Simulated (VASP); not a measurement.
Set up this calculation in VASP 6.6.1, as the native input.

* Task: single point
* Functional: PBE
* Potentials or basis: VASP PAW PBE potentials, release 64 (Cu, W_sv)
* Cutoff: 600 eV
* k mesh: 6 × 6 × 6
* Occupations: gaussian, width 0.1 eV
* Spin: no spin polarisation
* Dipole correction: no
* Further INCAR settings: ALGO = Normal; EDIFF = 1e-06; NBANDS = 26

The structure of CuW2 lies in POSCAR:

```
CuW2
1.0
    3.5550677052      0.0000000000      0.0000000000
   -1.7775338526      3.0787789449      0.0000000000
    0.0000000000      0.0000000000      3.8385282532
Cu W
1 2
Direct
    0.0000000000      0.0000000000      0.0000000000
    0.3333333333      0.6666666667      0.5000000000
    0.6666666667      0.3333333333      0.5000000000
```

One way to write it, as run:

INCAR

```
PREC = Accurate
ENCUT = 600
EDIFF = 1E-6
ISMEAR = 0
SIGMA = 0.1
LREAL = F
LASPH = T
NELM = 120
ALGO = Normal
ISIF = 2
LWAVE = F
LCHARG = F
GGA = PE
NBANDS = 26
GGA_COMPAT = F
```

KPOINTS

```
Automatic mesh
0
Gamma
  6 6 6
```

Potentials or basis: VASP PAW PBE potentials, release 64 (Cu, W_sv).

Launch:

```bash
$ cat potpaw_PBE.64/Cu/POTCAR potpaw_PBE.64/W_sv/POTCAR > POTCAR
$ mpirun -np 1 vasp_std > vasp.out
```

Results of the run:

The pressure is 117.7 GPa and the band gap on the k mesh is zero (an odd number of electrons rules out a gap without spin polarisation).

Caveat: atoms lie so close that the PAW spheres overlap strongly, which falsifies energies and pressures; the stress differs along the axes, from 6 to 174 GPa; spin-orbit coupling is left out, which moves the levels of the heavy elements.

Run time: 64 s on 1 thread of Intel Xeon 8481C, on a shared host, peak memory 0.19 GiB.
